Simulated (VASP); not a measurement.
Here is a VASP 6.6.1 calculation.

INCAR

```
PREC = Accurate
ENCUT = 400
EDIFF = 1E-6
ISMEAR = 0
SIGMA = 0.01
LREAL = Auto
LASPH = T
NELM = 120
ALGO = Normal
ISIF = 2
LWAVE = F
LCHARG = T
GGA = PE
LELF = T
LVHAR = T
NBANDS = 260
NELECT = 458.0
GGA_COMPAT = F
```

The input KPOINTS:

```
Automatic mesh
0
Gamma
  1 1 1
  0.25 0.25 0.25
```

The input POSCAR:

```
W17S35Cl
1.0
    9.3812494600     -0.0000000900      0.0000000000
   -4.6906246600      8.1244004000      0.0000000000
    0.0000000000      0.0000000000     12.1647637100
W S Cl
17 35 1
Direct
    0.1111111100      0.2222222200      0.2500000000
    0.2222222200      0.1111111100      0.7500000000
    0.1111111100      0.5555555600      0.2500000000
    0.2222222200      0.4444444400      0.7500000000
    0.1111111100      0.8888888900      0.2500000000
    0.2222222200      0.7777777800      0.7500000000
    0.4444444400      0.2222222200      0.2500000000
    0.5555555600      0.1111111100      0.7500000000
    0.4444444400      0.5555555600      0.2500000000
    0.4444444400      0.8888888900      0.2500000000
    0.5555555600      0.7777777800      0.7500000000
    0.7777777800      0.2222222200      0.2500000000
    0.8888888900      0.1111111100      0.7500000000
    0.7777777800      0.5555555600      0.2500000000
    0.8888888900      0.4444444400      0.7500000000
    0.7777777800      0.8888888900      0.2500000000
    0.8888888900      0.7777777800      0.7500000000
    0.1111111100      0.2222222200      0.6215924400
    0.2222222200      0.1111111100      0.1215924400
    0.1111111100      0.2222222200      0.8784075600
    0.2222222200      0.1111111100      0.3784075600
    0.1111111100      0.5555555600      0.6215924400
    0.2222222200      0.4444444400      0.1215924400
    0.1111111100      0.5555555600      0.8784075600
    0.2222222200      0.4444444400      0.3784075600
    0.1111111100      0.8888888900      0.6215924400
    0.2222222200      0.7777777800      0.1215924400
    0.1111111100      0.8888888900      0.8784075600
    0.2222222200      0.7777777800      0.3784075600
    0.5555555600      0.1111111100      0.1215924400
    0.4444444400      0.2222222200      0.8784075600
    0.5555555600      0.1111111100      0.3784075600
    0.4444444400      0.5555555600      0.6215924400
    0.5555555600      0.4444444400      0.1215924400
    0.4444444400      0.5555555600      0.8784075600
    0.5555555600      0.4444444400      0.3784075600
    0.4444444400      0.8888888900      0.6215924400
    0.5555555600      0.7777777800      0.1215924400
    0.4444444400      0.8888888900      0.8784075600
    0.5555555600      0.7777777800      0.3784075600
    0.7777777800      0.2222222200      0.6215924400
    0.8888888900      0.1111111100      0.1215924400
    0.7777777800      0.2222222200      0.8784075600
    0.8888888900      0.1111111100      0.3784075600
    0.7777777800      0.5555555600      0.6215924400
    0.8888888900      0.4444444400      0.1215924400
    0.7777777800      0.5555555600      0.8784075600
    0.8888888900      0.4444444400      0.3784075600
    0.7777777800      0.8888888900      0.6215924400
    0.8888888900      0.7777777800      0.1215924400
    0.7777777800      0.8888888900      0.8784075600
    0.8888888900      0.7777777800      0.3784075600
    0.4444444400      0.2222222200      0.6215924400
```

Potentials or basis: VASP PAW PBE potentials, release 64 (W_sv, S, Cl).

Run with:

```sh
$ cat potpaw_PBE.64/W_sv/POTCAR potpaw_PBE.64/S/POTCAR potpaw_PBE.64/Cl/POTCAR > POTCAR
$ mpirun -np 1 vasp_std > vasp.out
```

(1) Predict the largest force.

Answers

(1) 1.039 eV/Å.

Caveat: the cell carries a net charge on a neutralising background, which shifts energy and pressure.

Time and hardware: the PBE single point behind this (53 atoms in its input) took 17 min of wall time on one MPI rank of Intel Xeon Platinum 8375C (Ice Lake). The host was shared with other jobs.
